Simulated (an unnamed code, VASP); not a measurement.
## MgSnO4: VASP beside the unnamed code

Contents of INCAR:

```
PREC = Accurate
ENCUT = 600
EDIFF = 1E-6
ISMEAR = 0
SIGMA = 0.1
LREAL = F
LASPH = T
NELM = 100
ALGO = Normal
ISIF = 3
LWAVE = F
LCHARG = F
GGA = PE
IBRION = 2
NSW = 90
EDIFFG = -0.04
```

KPOINTS

```
Automatic mesh
0
Gamma
  6 6 4
```

File POSCAR:

```
MgSnO4
1.0
    4.4512942200      0.0000000000      0.0000000000
   -2.2256471100      3.8549338700      0.0000000000
    0.0000000000      0.0000000000      4.8064099700
Mg Sn O
1 1 4
Direct
    0.0000000000      0.0000000000      0.0000000000
    0.0000000000      0.0000000000      0.5000000000
    0.3333333300      0.6666666700      0.5000000000
    0.6666666700      0.3333333300      0.5000000000
    0.3333333300      0.6666666700      0.0000000000
    0.6666666700      0.3333333300      0.0000000000
```

Input for the unnamed code:

```yaml
crystal:
  lattice:
    - [4.45129422, 0.0, 0.0]
    - [-2.22564711, 3.85493387, 0.0]
    - [0.0, 0.0, 4.80640997]
  atoms:
    - { symbol: Mg, position: [0.0, 0.0, 0.0] }
    - { symbol: Sn, position: [0.0, 0.0, 0.5] }
    - { symbol: O, position: [0.33333333, 0.66666667, 0.5] }
    - { symbol: O, position: [0.66666667, 0.33333333, 0.5] }
    - { symbol: O, position: [0.33333333, 0.66666667, 0.0] }
    - { symbol: O, position: [0.66666667, 0.33333333, 0.0] }
basis:
  ecutwfc: 420
kpoints:
  mp_grid: { grid: [6, 6, 4] }
hamiltonian:
  xc: pbe
scf:
  occupations: { method: gaussian, width: 0.1 }
  lower_state_search: "off"
output:
  forces: true
  stress: true
  eigenvalues: true
relax:
  adjacent_minimum: "off"
  f_tol: 0.04
  max_steps: 70
  cell: { stress_tol: 0.4 }
```

Alike in both runs: task relaxation of cell and atoms; functional PBE; k mesh 6 × 6 × 4; occupations gaussian, width 0.1 eV; no spin polarisation.

|  | VASP | unnamed code |
| --- | --- | --- |
| version | VASP 6.6.1 | unnamed code |
| potentials or method | VASP PAW PBE potentials, release 64 (Mg, Sn_d, O) | scalar-relativistic, plane waves, PAW |
| plane-wave cutoff (eV) | 600 | 420 |
| valence electrons in the cell | 40 | 48 |

```tsv
	VASP	unnamed code	unnamed code less VASP
gap on the k mesh at the Fermi level, each at its own relaxed structure (eV)	none	none	-
relaxed volume (Å³/atom)	13.54	18.91	+5.373
relaxed length of the cell vector where the two differ most in proportion (Å)	6.559	9.070	+2.5113
```

A gap of «none» marks a metal or a gap that the smearing closes. One of these differences is far larger than is usual between the two programs; its cause wasn't traced. VASP's potentials hold 40 valence electrons a cell and the unnamed code's 48, so a difference there can come from the potentials and not from the codes.

Cost of the runs:

|  | VASP | unnamed code |
| --- | --- | --- |
| wall time | not given | 6.1 min |
| run on | 1 core | 1 thread |
| processor | virtual AMD Turin | Intel Xeon at 2.5 GHz (Skylake/Cascade Lake) |
| launch command | `mpirun -np 1 vasp_std > vasp.out` | `dft run input.yaml --threads 1 --pin off --max-ram 2560MiB --backend cpu --events-out ev --progress --plain --runs-dir out` |

Each time is that of a single run on a shared host, so it is rough. The unnamed code's time covers its whole relaxation, of 27 steps. The unnamed code was a development build. These times show the scale of the cost.
